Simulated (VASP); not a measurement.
# W3Cl (P4/mmm) in VASP: single point with PBE

Aim: the single point of W3Cl with PBE.

All numbers are computed with VASP 6.6.1; they aren't measurements. Logs are shortened: lines on timing, memory, paths and dates and some standing lists are left out, and cuts for length are marked.

## Step 1: The cell of the first run

The structure is tetragonal, space group P4/mmm (No. 123). Conventional cell: a = 3.037 Å, b = 3.037 Å, c = 7.115 Å, α = 90.00°, β = 90.00°, γ = 90.00°. Within 3.6 Å of W (site symmetry 4mm) lie 9 W at 2.71 to 3.30 Å and 4 Cl at 2.87 Å. W (site symmetry 4/mmm) has 12 W at 2.71 to 3.04 Å and 2 Cl at 3.56 Å within 3.6 Å. Cl (site symmetry 4/mmm) has 10 W at 2.87 to 3.56 Å and 4 Cl at 3.04 Å within 3.8 Å.

The cell was generated, and may not be a known phase.

## Step 2: Single point, PBE

INCAR reads:

```
PREC = Accurate ; ENCUT = 500
EDIFF = 1E-6 ; ISMEAR = 0
SIGMA = 0.2 ; LREAL = False
LASPH = True ; NELM = 120
ALGO = Normal ; ISIF = 2
LWAVE = False ; LCHARG = False
GGA = PE ; NBANDS = 32
GGA_COMPAT = False
```

KPOINTS reads:

```
regular mesh
0
Gamma
  6 6 3
```

POSCAR reads:

```
W3Cl
1.0
    3.0371696696      0.0000000000      0.0000000000
    0.0000000000      3.0371696696      0.0000000000
    0.0000000000      0.0000000000      7.1148059326
W Cl
3 1
Direct
    0.0000000000      0.0000000000      0.7678124385
    0.0000000000      0.0000000000      0.2321875615
    0.5000000000      0.5000000000      0.0000000000
    0.5000000000      0.5000000000      0.5000000000
```

Potentials or basis: VASP PAW PBE potentials, release 64 (W_sv, Cl).

Launch:

```sh
cat potpaw_PBE.64/W_sv/POTCAR potpaw_PBE.64/Cl/POTCAR > POTCAR
mpirun -np 1 vasp_std > vasp.out
```

OUTCAR:

```text
PREC = Accurate
   ENCUT = 500
   EDIFF = 1E-6
   ISMEAR = 0
   LREAL = False
   LASPH = True
   NELM = 120
   ISIF = 2
   GGA = PE

 ion  position               nearest neighbor table
   1  0.000  0.000  0.768-   3 2.71   3 2.71   3 2.71   3 2.71   4 2.87   4 2.87   4 2.87   4 2.87
                             2 3.30
   2  0.000  0.000  0.232-   3 2.71   3 2.71   3 2.71   3 2.71   4 2.87   4 2.87   4 2.87   4 2.87
                             1 3.30
   3  0.500  0.500  0.000-   1 2.71   2 2.71   1 2.71   2 2.71   1 2.71   2 2.71   1 2.71   2 2.71

   4  0.500  0.500  0.500-   1 2.87   2 2.87   1 2.87   2 2.87   1 2.87   2 2.87   1 2.87   2 2.87

  LATTYP: Found a simple tetragonal cell.
 ALAT       =     3.0371696696
 C/A-ratio  =     2.3425776979

  Lattice vectors:

 A1 = (   3.0371696696,   0.0000000000,   0.0000000000)
 A2 = (   0.0000000000,   3.0371696696,   0.0000000000)
 A3 = (   0.0000000000,   0.0000000000,   7.1148059326)

Analysis of symmetry for initial positions (statically):
=====================================================================
 Subroutine PRICEL returns:
 Original cell was already a primitive cell.

 Routine SETGRP: Setting up the symmetry group for a
 simple tetragonal supercell.

 Subroutine GETGRP returns: Found 16 space group operations
 (whereof 16 operations were pure point group operations)
 out of a pool of 16 trial point group operations.

The static configuration has the point symmetry D_4h.

Analysis of symmetry for dynamics (positions and initial velocities):
=====================================================================
 Subroutine PRICEL returns:
 Original cell was already a primitive cell.

 Routine SETGRP: Setting up the symmetry group for a
 simple tetragonal supercell.

 Subroutine GETGRP returns: Found 16 space group operations
 (whereof 16 operations were pure point group operations)
 out of a pool of 16 trial point group operations.

The dynamic configuration has the point symmetry D_4h.

 Subroutine INISYM returns: Found 16 space group operations
 (whereof 16 operations are pure point group operations),
 and found     1 'primitive' translations

----------------------------------------------------------------------------------------

                                     Primitive cell

  volume of cell :      65.6298

  direct lattice vectors                    reciprocal lattice vectors
     3.037169670  0.000000000  0.000000000     0.329253914  0.000000000  0.000000000
     0.000000000  3.037169670  0.000000000     0.000000000  0.329253914  0.000000000
     0.000000000  0.000000000  7.114805933     0.000000000  0.000000000  0.140551971

  length of vectors
     3.037169670  3.037169670  7.114805933     0.329253914  0.329253914  0.140551971

  position of ions in fractional coordinates (direct lattice)
     0.000000000  0.000000000  0.767812439
     0.000000000  0.000000000  0.232187561
     0.500000000  0.500000000  0.000000000
     0.500000000  0.500000000  0.500000000

  ion indices of the primitive-cell ions
   primitive index   ion index
                 1           1
                 2           2
                 3           3
                 4           4

----------------------------------------------------------------------------------------

 KPOINTS: regular mesh

Automatic generation of k-mesh.
 Grid dimensions read from file:
 generate k-points for:    6    6    3

 Generating k-lattice:

  Cartesian coordinates                     Fractional coordinates (reciprocal lattice)
     0.054875652  0.000000000  0.000000000     0.166666667  0.000000000  0.000000000
     0.000000000  0.054875652  0.000000000     0.000000000  0.166666667  0.000000000
     0.000000000  0.000000000  0.046850657     0.000000000  0.000000000  0.333333333

  Length of vectors
     0.054875652  0.054875652  0.046850657

  Shift w.r.t. Gamma in fractional coordinates (k-lattice)
     0.000000000  0.000000000  0.000000000

 Subroutine IBZKPT returns following result:
 ===========================================

 Found     20 irreducible k-points:

 Following reciprocal coordinates:
            Coordinates               Weight
  0.000000  0.000000  0.000000      1.000000
  0.166667  0.000000  0.000000      4.000000
  0.333333  0.000000  0.000000      4.000000
  0.500000  0.000000  0.000000      2.000000
  0.166667  0.166667  0.000000      4.000000
  0.333333  0.166667  0.000000      8.000000
[... 12 lines left out ...]
  0.500000  0.333333  0.333333      8.000000
  0.500000  0.500000  0.333333      2.000000
   k-points           NKPTS =     20   k-points in BZ     NKDIM =     20   number of bands    NBANDS=     32
   number of dos      NEDOS =    301   number of ions     NIONS =      4
   total plane-waves  NPLWV =  31104
   dimension x,y,z NGX =    24 NGY =   24 NGZ =   54
   dimension x,y,z NGXF=    48 NGYF=   48 NGZF=  108
   ions per type =               3   1
   NGX,Y,Z   is equivalent  to a cutoff of  13.14, 13.14, 12.62 a.u.
   NGXF,Y,Z  is equivalent  to a cutoff of  26.27, 26.27, 25.24 a.u.
 SYSTEM =  unknown system
   PREC   = accura    normal or accurate (medium, high low for compatibility)
   ISTART =      0    job   : 0-new  1-cont  2-samecut
   ICHARG =      2    charge: 1-file 2-atom 10-const
   ISPIN  =      1    spin polarized calculation?
   LNONCOLLINEAR =      F non collinear calculations
   LSORBIT =      F    spin-orbit coupling
   LASPH  =      T    aspherical Exc in radial PAW
   ENCUT  =  500.0 eV  36.75 Ry    6.06 a.u.   5.54  5.54 12.97*2*pi/ulx,y,z
   NELM   =    120;   NELMIN=  2; NELMDL= -5     # of ELM steps
   EDIFF  = 0.1E-05   stopping-criterion for ELM
   LREAL  =      F    real-space projection
   EDIFFG = 0.1E-04   stopping-criterion for IOM
   NSW    =      0    number of steps for IOM
   IBRION =     -1    ionic relax: 0-MD 1-quasi-New 2-CG
   NFREE  =      0    steps in history (QN), initial steepest desc. (CG)
   ISIF   =      2    stress and relaxation
   ISYM   =      2    0-nonsym 1-usesym 2-fastsym
   POTIM  = 0.5000    time-step for ionic-motion
   TEBEG  =    0.0;   TEEND  =   0.0 temperature during run
   PSTRESS=    0.0 pullay stress
   NELECT =      49.0000    total number of electrons
   NUPDOWN=      -1.0000    fix difference up-down
   EMIN   =  10.00;   EMAX   =-10.00  energy-range for DOS
   EFERMI =   0.00;   METHOD = LEGACY
   ISMEAR =     0;   SIGMA  =   0.20  broadening in eV -4-tet -1-fermi 0-gaus
   EFERMI_NEDOS =   21; number of points for ismear=-14 and -15
   IALGO  =     38    algorithm
   IMIX   =      4    mixing-type and parameters
     AMIX     =   0.40;   BMIX     =  1.00
     AMIX_MAG =   1.60;   BMIX_MAG =  1.00
  volume/ion in A,a.u.               =      16.41       110.72
  Fermi-wavevector in a.u.,A,eV,Ry     =   1.485160  2.806545 30.010358  2.205699
  Thomas-Fermi vector in A             =   2.598606
   LORBIT       =      0    0 simple, 1 ext, 2 COOP (PROOUT), +10 PAW based schemes
   GGA     = PE    functional components
   LHFCALC =     F    Hartree Fock is set to
   AEXX    =    0.0000 exact exchange contribution
   IVDW    =     0    specifies the selected vdW correction
   LEPSILON=     F    determine dielectric tensor
   LRPA    =     F    only Hartree local field effects (RPA)
 non-spin polarized calculation
 Gauss-broadening in eV      SIGMA  =   0.20
  energy-cutoff  :      500.00
  volume of cell :       65.63
 maximum number of plane-waves:      1678
 NGX is ok and might be reduce to    24

 number of electron      48.9999990 magnetization

 Free energy of the ion-electron system (eV)
  ---------------------------------------------------
  ext. energy  EPLUGINS =         0.00000000
  ---------------------------------------------------
  free energy    TOTEN  =       -38.04789087 eV

  energy without entropy =      -37.99128662  energy(sigma->0) =      -38.01958874

 E-fermi :  10.1963     XC(G=0): -12.7739

 val. band max:       10.1624125459   @ k =   0.0000   0.0000   0.0000
 cond. band min:      10.2066334527   @ k =   0.1667   0.1667   0.3333
 fundamental gap:      0.0442209068
 Fermi energy:        10.1962709721

 k-point     1 :       0.0000    0.0000    0.0000
  band No.  band energies     occupation
      1     -63.8252      2.00000
      2     -63.8081      2.00000
      3     -63.2083      2.00000
      4     -28.2977      2.00000
      5     -28.1958      2.00000
      6     -27.9890      2.00000
[... 24 lines left out ...]
     31      13.5771      0.00000
     32      13.5771      0.00000

 k-point     2 :       0.1667    0.0000    0.0000
  band No.  band energies     occupation
      1     -63.8178      2.00000
      2     -63.8042      2.00000
      3     -63.2080      2.00000
      4     -28.2871      2.00000
      5     -28.2819      2.00000
      6     -27.9983      2.00000
[... 24 lines left out ...]
     31      14.6813      0.00000
     32      14.7166      0.00000

 k-point     3 :       0.3333    0.0000    0.0000
  band No.  band energies     occupation
      1     -63.8028      2.00000
      2     -63.7965      2.00000
      3     -63.2076      2.00000
      4     -28.4262      2.00000
      5     -28.3352      2.00000
      6     -28.0936      2.00000
[... 24 lines left out ...]
     31      14.3454      0.00000
     32      14.4205      0.00000

 k-point     4 :       0.5000    0.0000    0.0000
  band No.  band energies     occupation
      1     -63.7952      2.00000
      2     -63.7926      2.00000
      3     -63.2075      2.00000
      4     -28.4821      2.00000
      5     -28.4145      2.00000
      6     -28.1695      2.00000
[... 24 lines left out ...]
     31      14.6595      0.00000
     32      14.8034      0.00000

 k-point     5 :       0.1667    0.1667    0.0000
  band No.  band energies     occupation
      1     -63.8113      2.00000
      2     -63.8004      2.00000
      3     -63.2068      2.00000
      4     -28.2956      2.00000
      5     -28.2586      2.00000
      6     -28.0969      2.00000
[... 444 lines left out ...]
     31      13.4684      0.00000
     32      15.0929      0.00000

 k-point    18 :       0.3333    0.3333    0.3333
  band No.  band energies     occupation
      1     -63.7883      2.00000
      2     -63.7851      2.00000
      3     -63.1984      2.00000
      4     -28.3365      2.00000
      5     -28.3095      2.00000
      6     -28.1943      2.00000
[... 24 lines left out ...]
     31      13.6891      0.00000
     32      14.8014      0.00000

 k-point    19 :       0.5000    0.3333    0.3333
  band No.  band energies     occupation
      1     -63.7835      2.00000
      2     -63.7812      2.00000
      3     -63.1953      2.00000
      4     -28.3905      2.00000
      5     -28.3492      2.00000
      6     -28.2143      2.00000
[... 24 lines left out ...]
     31      14.3644      0.00000
     32      15.1651      0.00000

 k-point    20 :       0.5000    0.5000    0.3333
  band No.  band energies     occupation
      1     -63.7797      2.00000
      2     -63.7773      2.00000
      3     -63.1913      2.00000
      4     -28.4145      2.00000
      5     -28.4145      2.00000
      6     -28.1255      2.00000
[... 24 lines left out ...]
     31      14.3640      0.00000
     32      14.3640      0.00000

------------------------ aborting loop because EDIFF is reached ----------------------------------------

  FORCE on cell =-STRESS in cart. coord.  units (eV):
  Direction    XX          YY          ZZ          XY          YZ          ZX
  --------------------------------------------------------------------------------------
  -------------------------------------------------------------------------------------
  Total        0.1703150      0.1703150      0.3497894      0.0000000      0.0000000      0.0000000
  in kB        4.1577868      4.1577868      8.5391769      0.0000000      0.0000000      0.0000000
  external PRESSURE =       5.6182502 kB  Pullay stress =       0.0000000 kB

 VOLUME and BASIS-vectors are now :
 -----------------------------------------------------------------------------
  energy-cutoff  :      500.00
  volume of cell :       65.63
      direct lattice vectors                 reciprocal lattice vectors
     3.037169670  0.000000000  0.000000000     0.329253914  0.000000000  0.000000000
     0.000000000  3.037169670  0.000000000     0.000000000  0.329253914  0.000000000
     0.000000000  0.000000000  7.114805933     0.000000000  0.000000000  0.140551971

 POSITION                                       TOTAL-FORCE (eV/Angst)
 -----------------------------------------------------------------------------------
      0.00000      0.00000      5.46284        -0.000000      0.000000     -0.043969
      0.00000      0.00000      1.65197         0.000000     -0.000000      0.043969
      1.51858      1.51858      0.00000         0.000000     -0.000000      0.000000
      1.51858      1.51858      3.55740         0.000000     -0.000000      0.000000
 -----------------------------------------------------------------------------------
    total drift:                                0.000000     -0.000000     -0.000000

  FREE ENERGIE OF THE ION-ELECTRON SYSTEM (eV)
  ---------------------------------------------------
  free  energy   TOTEN  =       -38.0478908720 eV

  energy  without entropy=      -37.9912866159  energy(sigma->0) =      -38.01958874
```

Wall time 35 s (1 thread of Intel Xeon (Emerald Rapids), shared host); peak memory 0.19 GiB.

What came out:

| Quantity | Value |
| --- | --- |
| Free energy | -38.0479 eV |
| Pressure | 0.6 GPa |
| Largest force | 0.044 eV/Å |
| Band gap on the k mesh | zero (an odd number of electrons rules out a gap without spin polarisation) |

Forces on the atoms (eV/Å):
```
W    0.000  0.000 -0.044
W    0.000  0.000  0.044
W    0.000  0.000  0.000
Cl   0.000  0.000  0.000
```

Stress tensor (GPa, compression positive):
```
0.42 0.00 0.00
0.00 0.42 0.00
0.00 0.00 0.85
```

Caveat: spin-orbit coupling is left out, which moves the levels of the heavy elements.

The gap in the log of VASP goes by the Fermi energy; the results here count the filled bands.